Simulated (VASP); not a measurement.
Mo3H, 4 atoms in the cell. The structure is tetragonal, space group I4/mmm (No. 139). The conventional cell has a = 4.173 Å, b = 4.173 Å, c = 6.380 Å, α = 90.00°, β = 90.00°, γ = 90.00°. Within 3.5 Å of H (site symmetry 4/mmm) lie 14 Mo at 2.63 to 3.19 Å. Within 3.5 Å of Mo (site symmetry -4m2) lie 4 H at 2.63 Å and 10 Mo at 2.63 to 3.19 Å. Mo (site symmetry 4/mmm) has 8 Mo at 2.63 Å and 6 H at 2.95 to 3.19 Å within 3.5 Å. The cell was generated, and may not be a known phase.

| Property | Result |
| --- | --- |
| Program | VASP 6.6.1 |
| Task | single point |
| Functional | PBE |
| Potentials or basis | VASP PAW PBE potentials, release 64 (H, Mo_sv) |
| Cutoff | 520 eV |
| k mesh | 7 × 7 × 7 |
| Occupations | gaussian, width 0.2 eV |
| Spin | no spin polarisation |
| Dipole correction | no |
| Further INCAR settings | ALGO = Normal; EDIFF = 1e-06; NBANDS = 30 |

Potentials or basis: VASP PAW PBE potentials, release 64 (H, Mo_sv).

Run with:

```console
$ cat potpaw_PBE.64/H/POTCAR potpaw_PBE.64/Mo_sv/POTCAR > POTCAR
$ mpirun -np 1 vasp_std > vasp.out
```

Hardware: 1 thread of Intel(R) Xeon(R) 6975P-C (Granite Rapids), on a shared host.

**Question.** How long does it take, and how much memory?

**Answer.** Run time: 23 s on 1 thread of Intel(R) Xeon(R) 6975P-C (Granite Rapids) (shared host), peak memory 0.2 GiB. Counts: scf iterations 14, k points 40.
